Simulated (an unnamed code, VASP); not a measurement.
# One calculation of Sn2As2Se, two programs

```
Sn As Se
1.0
     5.16945    0.00000    0.00000
    -2.58473    4.47688    0.00000
     0.00000    0.00000    5.82740
Sn As Se
2 2 1
Direct
  0.33333 0.66667 0.50000
  0.66667 0.33333 0.50000
  0.33333 0.66667 0.00000
  0.66667 0.33333 0.00000
  0.00000 0.00000 0.50000
```

Alike in both runs: functional PBE; k mesh 12 × 12 × 6; occupations gaussian, width 0.1 eV; no spin polarisation.

The unnamed code relaxed the structure, and its values are those at the end. VASP's run is a single point on that final structure, the one shown.

```csv
,VASP,unnamed code
version,VASP 6.6.1,unnamed code
potentials or method,"VASP PAW PBE potentials, release 64 (Sn_d, As, Se)","scalar-relativistic, plane waves, PAW"
plane-wave cutoff (eV),520,420
valence electrons in the cell,44,74
```

```csv
,VASP,unnamed code,unnamed code less VASP
gap on the k mesh at the Fermi level (eV),none,none,-
pressure (GPa),0.0,0.0,0.00
```

A gap of «none» marks a metal or a gap that the smearing closes. The functional is the same, so the differences come from potentials, cutoffs and numerics. VASP's potentials hold 44 valence electrons a cell and the unnamed code's 74, so a difference there can come from the potentials and not from the codes.

Cost of the runs:

- unnamed code: 82 s of wall time on 1 thread of an Arm Neoverse V1, started by `dft run input.yaml --threads 1 --pin off --max-ram 2560MiB --backend cpu --events-out ev --progress --plain --runs-dir out`.

Each time is that of a single run on a shared host, so it is rough. The unnamed code's time covers its whole relaxation, of 3 steps. The unnamed code was a development build. These times show the scale of the cost.
